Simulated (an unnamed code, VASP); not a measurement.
## RbAgBr2 in VASP and in the unnamed code

```
Rb Ag Br
1.0
     2.20429    1.27265    7.22540
    -2.20429    1.27265    7.22540
     0.00000   -2.54530    7.22540
Rb Ag Br
1 1 2
Cartesian
  2.2043 1.2726 7.2254
  0.0000 0.0000 10.8381
  0.0000 0.0000 5.0591
  0.0000 0.0000 16.6171
```

Alike in both runs: task single point; functional PBE; k mesh 6 × 6 × 6; no spin polarisation.

```csv
,VASP,unnamed code
version,VASP 6.6.1,unnamed code
potentials or method,"VASP PAW PBE potentials, release 64 (Rb_sv, Ag, Br)","plane waves, PAW"
plane-wave cutoff (eV),520,420
occupations,"gaussian, width 0.01 eV",fixed
valence electrons in the cell,34,42
```

|  | VASP | unnamed code | unnamed code less VASP |
| --- | --- | --- | --- |
| gap on the k mesh at the Fermi level (eV) | 2.21 | 2.21 | +0.003 |
| pressure (GPa) | 1.6 | 1.6 | 0.00 |
| traceless stress, the component that is largest in VASP (GPa) | -0.08 | -0.09 | -0.009 |
| rms of the force components (eV/Å) | 0.012 | 0.015 | +0.0031 |

Atom by atom the forces differ by 0.003 eV/Å (rms over components). VASP's potentials hold 34 valence electrons a cell and the unnamed code's 42, so a difference there can come from the potentials and not from the codes.

How long it took:

|  | VASP | unnamed code |
| --- | --- | --- |
| wall time | not given | 3 s |
| run on | 1 core | 2 threads |
| processor | virtual AMD Turin | Arm Neoverse V1 |
| launch command | `mpirun -np 1 vasp_std > vasp.out` | `dft run input.yaml --threads 2 --pin off --max-ram 2764MiB --backend cpu --events-out ev --progress --plain --runs-dir out` |

Each time is that of a single run on a host shared with other jobs, which can slow it. A time includes anything else that the run computed. The unnamed code was a development build.
